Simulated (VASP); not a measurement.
# LiGeN (I4mm) in VASP: relaxation of cell and atoms with PBE

Aim: the relaxation of cell and atoms of LiGeN with PBE.

Program: VASP 6.6.1. These are calculated values, not measurements. Logs are shortened: lines on timing, memory, paths and dates and some standing lists are left out, and cuts for length are marked.

## Step 1: The cell of the first run

Symmetry: I4mm, No. 107, tetragonal system. The conventional cell has a = 3.712 Å, b = 3.712 Å, c = 5.866 Å, α = 90.00°, β = 90.00°, γ = 90.00°. Within 2.4 Å of Li (site symmetry 4mm) lie 1 N at 1.84 Å and 1 Ge at 2.29 Å. Within 2.3 Å of Ge (site symmetry 4mm) lie 1 N at 1.74 Å and 1 Li at 2.29 Å. N (site symmetry 4mm) has 1 Ge at 1.74 Å and 1 Li at 1.84 Å within 2.3 Å.

The cell was generated, and may not be a known phase.

## Step 2: Relaxation of cell and atoms, PBE

INCAR reads:

```
SYSTEM = LiGeN
ALGO     = Normal         ! electronic algorithm
EDIFF    = 1E-7           ! SCF threshold, eV
EDIFFG   = -0.08          ! ionic threshold
ENCUT    = 750            ! plane-wave cutoff, eV
GGA      = PE             ! functional
GGA_COMPAT= .FALSE.      
IBRION   = 2              ! ionic algorithm
ISIF     = 3              ! what is computed and relaxed
ISMEAR   = 0              ! smearing method
LASPH    = .TRUE.         ! aspherical terms in the spheres
LCHARG   = .FALSE.        ! write CHGCAR
LREAL    = .FALSE.        ! projectors in reciprocal space
LWAVE    = .FALSE.        ! write WAVECAR
NELM     = 120            ! most SCF steps
NELMIN   = 4            
NSW      = 36             ! ionic steps
PREC     = Accurate       ! precision mode
SIGMA    = 0.15           ! smearing width, eV
```

KPOINTS reads:

```
k-points
0
G
  5 5 5
  0 0 0
```

POSCAR reads:

```
LiGeN
1.0
   -1.8558321200      1.8558321200      2.9328561200
    1.8558321200     -1.8558321200      2.9328561200
    1.8558321200      1.8558321200     -2.9328561200
Li Ge N
1 1 1
Direct
    0.1169182500      0.1169182500      0.0000000000
    0.7272410900      0.7272410900      0.0000000000
    0.4312092600      0.4312092600      0.0000000000
```

Potentials or basis: VASP PAW PBE potentials, release 64 (Li_sv, Ge_d, N).

Command:

```sh
$ cat potpaw_PBE.64/Li_sv/POTCAR potpaw_PBE.64/Ge_d/POTCAR potpaw_PBE.64/N/POTCAR > POTCAR
$ mpirun -np 1 vasp_std > vasp.out
```

OUTCAR:

```text
SYSTEM = LiGeN
   EDIFF = 1E-7
   EDIFFG = -0.08
   ENCUT = 750
   GGA = PE
   IBRION = 2
   ISIF = 3
   ISMEAR = 0
   LASPH = .TRUE.
   LREAL = .FALSE.
   NELM = 120
   NELMIN = 4
   NSW = 36
   PREC = Accurate

 ion  position               nearest neighbor table
   1  0.117  0.117  0.000-   3 1.84   2 2.29   2 2.70   2 2.70   2 2.70   2 2.70
   2  0.727  0.727  0.000-   3 1.74   1 2.29   1 2.70   1 2.70   1 2.70   1 2.70
   3  0.431  0.431  0.000-   2 1.74   1 1.84

  LATTYP: Found a body centered tetragonal cell.
 ALAT       =     3.7116642400
 C/A-ratio  =     1.5803455972

  Lattice vectors:

 A1 = (  -1.8558321200,   1.8558321200,   2.9328561200)
 A2 = (   1.8558321200,  -1.8558321200,   2.9328561200)
 A3 = (   1.8558321200,   1.8558321200,  -2.9328561200)

Analysis of symmetry for initial positions (statically):
=====================================================================
 Subroutine PRICEL returns:
 Original cell was already a primitive cell.

 Routine SETGRP: Setting up the symmetry group for a
 body centered tetragonal supercell.

 Subroutine GETGRP returns: Found  8 space group operations
 (whereof  8 operations were pure point group operations)
 out of a pool of 16 trial point group operations.

The static configuration has the point symmetry C_4v.

Analysis of symmetry for dynamics (positions and initial velocities):
=====================================================================
 Subroutine PRICEL returns:
 Original cell was already a primitive cell.

 Routine SETGRP: Setting up the symmetry group for a
 body centered tetragonal supercell.

 Subroutine GETGRP returns: Found  8 space group operations
 (whereof  8 operations were pure point group operations)
 out of a pool of 16 trial point group operations.

The dynamic configuration has the point symmetry C_4v.

 Subroutine INISYM returns: Found  8 space group operations
 (whereof  8 operations are pure point group operations),
 and found     1 'primitive' translations

----------------------------------------------------------------------------------------

                                     Primitive cell

  volume of cell :      40.4043

  direct lattice vectors                    reciprocal lattice vectors
    -1.855832120  1.855832120  2.932856120     0.000000000  0.269420922  0.170482281
     1.855832120 -1.855832120  2.932856120     0.269420922  0.000000000  0.170482281
     1.855832120  1.855832120 -2.932856120     0.269420922  0.269420922  0.000000000

  length of vectors
     3.935717309  3.935717309  3.935717309     0.318828858  0.318828858  0.381018721

  position of ions in fractional coordinates (direct lattice)
     0.116918250  0.116918250  0.000000000
     0.727241090  0.727241090  0.000000000
     0.431209260  0.431209260  0.000000000

  ion indices of the primitive-cell ions
   primitive index   ion index
                 1           1
                 2           2
                 3           3

----------------------------------------------------------------------------------------

 KPOINTS: k-points

Automatic generation of k-mesh.
 Grid dimensions read from file:
 generate k-points for:    5    5    5

 Generating k-lattice:

  Cartesian coordinates                     Fractional coordinates (reciprocal lattice)
     0.000000000  0.053884184  0.034096456     0.200000000  0.000000000  0.000000000
     0.053884184  0.000000000  0.034096456     0.000000000  0.200000000  0.000000000
     0.053884184  0.053884184  0.000000000     0.000000000  0.000000000  0.200000000

  Length of vectors
     0.063765772  0.063765772  0.076203744

  Shift w.r.t. Gamma in fractional coordinates (k-lattice)
     0.000000000  0.000000000  0.000000000

 Subroutine IBZKPT returns following result:
 ===========================================

 Found     18 irreducible k-points:

 Following reciprocal coordinates:
            Coordinates               Weight
  0.000000  0.000000  0.000000      1.000000
  0.200000 -0.000000  0.000000      8.000000
  0.400000  0.000000  0.000000      8.000000
  0.200000  0.200000  0.000000      8.000000
  0.400000  0.200000  0.000000     16.000000
 -0.400000  0.200000  0.000000     16.000000
[... 10 lines left out ...]
 -0.400000  0.400000  0.400000      4.000000
 -0.400000 -0.400000  0.400000      2.000000
   k-points           NKPTS =     18   k-points in BZ     NKDIM =     18   number of bands    NBANDS=     15
   number of dos      NEDOS =    301   number of ions     NIONS =      3
   total plane-waves  NPLWV =  46656
   dimension x,y,z NGX =    36 NGY =   36 NGZ =   36
   dimension x,y,z NGXF=    72 NGYF=   72 NGZF=   72
   ions per type =               1   1   1
   NGX,Y,Z   is equivalent  to a cutoff of  15.21, 15.21, 15.21 a.u.
   NGXF,Y,Z  is equivalent  to a cutoff of  30.41, 30.41, 30.41 a.u.
 SYSTEM =  LiGeN
   PREC   = accura    normal or accurate (medium, high low for compatibility)
   ISTART =      0    job   : 0-new  1-cont  2-samecut
   ICHARG =      2    charge: 1-file 2-atom 10-const
   ISPIN  =      1    spin polarized calculation?
   LNONCOLLINEAR =      F non collinear calculations
   LSORBIT =      F    spin-orbit coupling
   LASPH  =      T    aspherical Exc in radial PAW
   ENCUT  =  750.0 eV  55.12 Ry    7.42 a.u.   8.79  8.79  8.79*2*pi/ulx,y,z
   NELM   =    120;   NELMIN=  4; NELMDL= -5     # of ELM steps
   EDIFF  = 0.1E-06   stopping-criterion for ELM
   LREAL  =      F    real-space projection
   EDIFFG = -.8E-01   stopping-criterion for IOM
   NSW    =     36    number of steps for IOM
   IBRION =      2    ionic relax: 0-MD 1-quasi-New 2-CG
   NFREE  =      1    steps in history (QN), initial steepest desc. (CG)
   ISIF   =      3    stress and relaxation
   ISYM   =      2    0-nonsym 1-usesym 2-fastsym
   POTIM  = 0.5000    time-step for ionic-motion
   TEBEG  =    0.0;   TEEND  =   0.0 temperature during run
   PSTRESS=    0.0 pullay stress
   NELECT =      22.0000    total number of electrons
   NUPDOWN=      -1.0000    fix difference up-down
   EMIN   =  10.00;   EMAX   =-10.00  energy-range for DOS
   EFERMI =   0.00;   METHOD = LEGACY
   ISMEAR =     0;   SIGMA  =   0.15  broadening in eV -4-tet -1-fermi 0-gaus
   EFERMI_NEDOS =   21; number of points for ismear=-14 and -15
   IALGO  =     38    algorithm
   IMIX   =      4    mixing-type and parameters
     AMIX     =   0.40;   BMIX     =  1.00
     AMIX_MAG =   1.60;   BMIX_MAG =  1.00
  volume/ion in A,a.u.               =      13.47        90.89
  Fermi-wavevector in a.u.,A,eV,Ry     =   1.336820  2.526224 24.314814  1.787088
  Thomas-Fermi vector in A             =   2.465417
   LORBIT       =      0    0 simple, 1 ext, 2 COOP (PROOUT), +10 PAW based schemes
   GGA     = PE    functional components
   LHFCALC =     F    Hartree Fock is set to
   AEXX    =    0.0000 exact exchange contribution
   IVDW    =     0    specifies the selected vdW correction
   LEPSILON=     F    determine dielectric tensor
   LRPA    =     F    only Hartree local field effects (RPA)
 conjugate gradient relaxation of ions
 non-spin polarized calculation
 Gauss-broadening in eV      SIGMA  =   0.15
  energy-cutoff  :      750.00
  volume of cell :       40.40
 maximum number of plane-waves:      1913
   NGX = 17   NGY = 17   NGZ = 17

--------------------------------------- Ionic step        1  -------------------------------------------

 number of electron      22.0000003 magnetization

 Free energy of the ion-electron system (eV)
  ---------------------------------------------------
  ext. energy  EPLUGINS =         0.00000000
  ---------------------------------------------------
  free energy    TOTEN  =       -13.58312098 eV

  energy without entropy =      -13.57475355  energy(sigma->0) =      -13.57893727

 E-fermi :   3.8961     XC(G=0): -10.0699

 val. band max:        3.8705370028   @ k =  -0.2000   0.2000   0.2000
 cond. band min:       4.8311115255   @ k =   0.4000   0.4000   0.0000
 fundamental gap:      0.9605745228
 Fermi energy:         3.8960815066

 k-point     1 :       0.0000    0.0000    0.0000
  band No.  band energies     occupation
      1     -41.5969      2.00000
      2     -20.2103      2.00000
      3     -20.2067      2.00000
      4     -20.1919      2.00000
      5     -20.0524      2.00000
      6     -20.0524      2.00000
      7     -10.8837      2.00000
      8      -1.4619      2.00000
      9       0.6947      2.00000
     10       2.8643      2.00000
     11       2.8643      2.00000
     12       6.7167      0.00000
     13       6.7167      0.00000
     14       9.6469      0.00000
     15      12.6050      0.00000
[... 408 lines left out ...]
  FREE ENERGIE OF THE ION-ELECTRON SYSTEM (eV)
  ---------------------------------------------------
  free  energy   TOTEN  =       -13.6626790867 eV

  energy  without entropy=      -13.6540814784  energy(sigma->0) =      -13.65838028

 E-fermi :   2.6975     XC(G=0):  -9.3925

 val. band max:        2.4346159411   @ k =  -0.4000   0.4000   0.2000
 cond. band min:       2.9217426661   @ k =  -0.4000   0.4000   0.0000
 fundamental gap:      0.4871267250
 Fermi energy:         2.6974722903

 k-point     1 :       0.0000    0.0000    0.0000
  band No.  band energies     occupation
      1     -42.9818      2.00000
      2     -21.2032      2.00000
      3     -21.2025      2.00000
      4     -21.1804      2.00000
      5     -21.0245      2.00000
      6     -21.0245      2.00000
      7     -11.5376      2.00000
      8      -2.5887      2.00000
      9      -0.2737      2.00000
     10       1.8221      2.00000
     11       1.8221      2.00000
     12       5.4465      0.00000
     13       5.4465      0.00000
     14       8.4847      0.00000
     15      10.6000      0.00000
[... 289 lines left out ...]
 k-point    18 :      -0.4000   -0.4000    0.4000
  band No.  band energies     occupation
      1     -42.9811      2.00000
      2     -21.2045      2.00000
      3     -21.2012      2.00000
      4     -21.1814      2.00000
      5     -21.0190      2.00000
      6     -21.0190      2.00000
      7     -10.9336      2.00000
      8      -4.9262      2.00000
      9       0.4390      2.00000
     10       0.4390      2.00000
     11       1.6214      2.00000
     12       6.4221      0.00000
     13       7.4068      0.00000
     14       7.4068      0.00000
     15       8.3000      0.00000

[... ionic steps 4 to 12 ...]

--------------------------------------- Ionic step       13  -------------------------------------------

 number of electron      21.9999993 magnetization

------------------------ aborting loop because EDIFF is reached ----------------------------------------

  FORCE on cell =-STRESS in cart. coord.  units (eV):
  Direction    XX          YY          ZZ          XY          YZ          ZX
  --------------------------------------------------------------------------------------
  -------------------------------------------------------------------------------------
  Total       -0.1103702     -0.1103702     -0.1101039      0.0000000      0.0000000      0.0000000
  in kB       -3.1266764     -3.1266764     -3.1191326      0.0000000      0.0000000      0.0000000
  external PRESSURE =      -3.1241618 kB  Pullay stress =       0.0000000 kB
[... 59 lines left out ...]
  energy  without entropy=      -13.8223665186  energy(sigma->0) =      -13.82236652

--------------------------------------- Ionic step       15  -------------------------------------------

 number of electron      21.9999992 magnetization

 Free energy of the ion-electron system (eV)
  ---------------------------------------------------
  ext. energy  EPLUGINS =         0.00000000
  ---------------------------------------------------
  free energy    TOTEN  =       -13.82356224 eV

  energy without entropy =      -13.82356224  energy(sigma->0) =      -13.82356224

 E-fermi :   1.7255     XC(G=0):  -8.5181

 val. band max:        0.9916228174   @ k =  -0.2000   0.2000   0.2000
 cond. band min:       2.3821013733   @ k =  -0.4000   0.4000   0.0000
 fundamental gap:      1.3904785560
 Fermi energy:         1.7255420488

 k-point     1 :       0.0000    0.0000    0.0000
  band No.  band energies     occupation
      1     -44.1036      2.00000
      2     -22.3739      2.00000
      3     -22.3725      2.00000
      4     -22.3320      2.00000
      5     -22.1804      2.00000
      6     -22.1804      2.00000
      7     -12.3203      2.00000
      8      -4.0728      2.00000
      9      -1.1819      2.00000
     10       0.6247      2.00000
     11       0.6247      2.00000
     12       4.0936      0.00000
     13       4.0936      0.00000
     14       7.5747      0.00000
     15       8.5499      0.00000
[... 334 lines left out ...]
  FREE ENERGIE OF THE ION-ELECTRON SYSTEM (eV)
  ---------------------------------------------------
  free  energy   TOTEN  =       -13.8235622391 eV

  energy  without entropy=      -13.8235622391  energy(sigma->0) =      -13.82356224

 reached required accuracy - stopping structural energy minimisation
```

Wall time 5.5 min (1 thread of Intel Xeon (Emerald Rapids), shared host); peak memory 0.23 GiB.

Results:

| Item | Value |
| --- | --- |
| Free energy | -13.8236 eV |
| Relaxed volume | 18.64 Å³/atom |
| Relaxed cell | a = 4.307 Å, b = 4.307 Å, c = 4.307 Å, α = 120.66°, β = 120.66°, γ = 88.85° |
| Space group after relaxing (to 0.1 Å) | I4mm (No. 107) |
| Energy gained by relaxing | 80.1 meV/atom |
| Ionic steps | 15 |
| Pressure after relaxing | -0.3 GPa |
| Largest force after relaxing | 0.080 eV/Å |
| Band gap on the k mesh | 1.39 eV (least direct gap 2.09 eV) |

Forces on the atoms (eV/Å):
```
Li   0.000  0.000  0.080
Ge   0.000  0.000 -0.034
N    0.000  0.000 -0.046
```

Step by step:
```tsv
step	energy change (eV)	largest force (eV/Å)	pressure (GPa)	volume (Å³)
1	0.0000	0.1541	8.52	40.40
2	-0.0543	1.5956	-2.33	44.73
3	-0.0796	1.0804	1.10	43.06
4	-0.1640	0.1442	1.97	45.87
5	-0.1674	0.5932	2.40	46.62
6	-0.1907	0.2266	-0.64	50.22
7	-0.1907	0.2264	-0.64	50.22
8	-0.2128	0.7467	0.51	52.11
9	-0.2140	1.0302	0.98	52.84
10	-0.2236	0.8444	0.60	53.65
11	-0.2383	0.2655	-0.20	56.10
12	-0.2387	0.1360	-0.35	56.63
13	-0.2387	0.1551	-0.31	56.56
14	-0.2392	0.1275	-0.32	56.39
15	-0.2404	0.0797	-0.33	55.91
```

Final structure:
```
Li Ge N
1.0
    -2.13171    2.13171    3.07571
     2.13171   -2.13171    3.07571
     2.13171    2.13171   -3.07571
Li Ge N
1 1 1
Direct
  0.12436 0.12436 0.00000
  0.71387 0.71387 0.00000
  0.43714 0.43714 0.00000
```

Caveat: the volume moved by over 15 % at a fixed basis, so the end points are rough; the relaxation stopped at a loose force limit of 0.08 eV/Å, so its end isn't a converged minimum. A k mesh can miss the band edges.
